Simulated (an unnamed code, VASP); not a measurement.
# One calculation of Tl, two programs

The input POSCAR:

```
Tl
1.0
   -1.8778218738      1.8778218738      1.8778218738
    1.8778218738     -1.8778218738      1.8778218738
    1.8778218738      1.8778218738     -1.8778218738
Tl
1
Direct
    0.0000000000      0.0000000000      0.0000000000
```

INCAR.step1

```
PREC = Accurate
ENCUT = 520
ISMEAR = -1
SIGMA = 0.1
LREAL = F
LASPH = T
NELM = 60
NBANDS = 12
GGA = PE
ALGO = Normal
EDIFF = 1E-4
LWAVE = T
LCHARG = F
```

The input INCAR.step2:

```
PREC = Accurate
ENCUT = 520
EDIFF = 1E-6
ISMEAR = -1
SIGMA = 0.1
LREAL = F
LASPH = T
NELM = 60
ALGO = Normal
ISIF = 2
LWAVE = F
LCHARG = F
METAGGA = R2SCAN
LMIXTAU = T
NBANDS = 12
ISTART = 1
```

KPOINTS

```
regular mesh
0
Gamma
  13 13 13
```

Input for the unnamed code:

```yaml
crystal:
  lattice:
    - [-1.8778218738, 1.8778218738, 1.8778218738]
    - [1.8778218738, -1.8778218738, 1.8778218738]
    - [1.8778218738, 1.8778218738, -1.8778218738]
  atoms:
    - { symbol: Tl, position: [0.0, 0.0, 0.0] }
hamiltonian:
  xc: r2scan
  pseudopotentials:
    kind: paw
    paw:
      Tl: "pseudopotentials/Tl.paw"
basis:
  ecutwfc: 500
  fft_grid_basis: typed
kpoints:
  mp_grid: { grid: [13, 13, 13], shift: [0, 0, 0] }
magnetization:
  spin_polarized: false
scf:
  occupations: { method: fermi_dirac, width: 0.1 }
  lower_state_search: "off"
output:
  stress: true
```

Alike in both runs: task single point; functional r2SCAN; k mesh 13 × 13 × 13; occupations fermi-dirac, width 0.1 eV; no spin polarisation.

```csv
,VASP,unnamed code
version,VASP 6.6.1,unnamed code
potentials or method,"VASP PAW PBE potentials, release 64 (Tl_d)","plane waves (500 eV) with PAW, scalar-relativistic"
plane-wave cutoff (eV),520,500
valence electrons in the cell,13,13
```

```csv
,VASP,unnamed code,unnamed code less VASP
pressure (GPa),5.7,5.7,+0.02
```

VASP's potentials were made for PBE, not for r2SCAN. The functional is the same, so the differences come from potentials, cutoffs and numerics.

Neither program's run includes spin-orbit coupling.

Cost of the runs:

|  | unnamed code | VASP |
| --- | --- | --- |
| wall time | 3.7 s | not given |
| run on | 1 thread | 1 core |
| processor | Intel Xeon Platinum 8259CL (Skylake/Cascade Lake) | Intel Xeon 8259CL |
| launch command | `dft run input.yaml --threads 1 --pin off --max-ram 3584MiB --backend cpu --events-out ev --progress --plain --runs-dir out` | `mpirun -np 1 vasp_std > vasp.out` |

Each run was timed once on a shared host, so it is rough. A run may also have computed things that aren't shown. The unnamed code was a development build. These times show the scale of the cost.
